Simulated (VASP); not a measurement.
Tl, 2 atoms in the cell. Symmetry: P6_3/mmc, No. 194, hexagonal system. Conventional cell: a = 3.456 Å, b = 3.456 Å, c = 5.525 Å, α = 90.00°, β = 90.00°, γ = 120.00°. Within 4.5 Å of Tl (site symmetry -6m2) lie 12 Tl at 3.41 to 3.46 Å. 

* Program: VASP 6.6.1
* Task: single point
* Functional: LDA
* Potentials or basis: VASP PAW LDA potentials, release 64 (Tl_d)
* Cutoff: 500 eV
* k mesh: 3 × 3 × 2
* Occupations: methfessel-paxton, width 0.2 eV
* Spin: no spin polarisation
* Dipole correction: no
* Further INCAR settings: ALGO = Normal; EDIFF = 1e-06; NBANDS = 20

Potentials or basis: VASP PAW LDA potentials, release 64 (Tl_d).

Launch:

```sh
$ cat potpaw_LDA.64/Tl_d/POTCAR > POTCAR
$ mpirun -np 1 vasp_std > vasp.out
```

Hardware: 1 thread of Intel Xeon 8481C (shared host).

Question: How long does it take, and how much memory?

Answer: It took 5.4 s on 1 thread of Intel Xeon 8481C, with other jobs on the host, peak memory 0.15 GiB. Counts: scf iterations 10, k points 6.
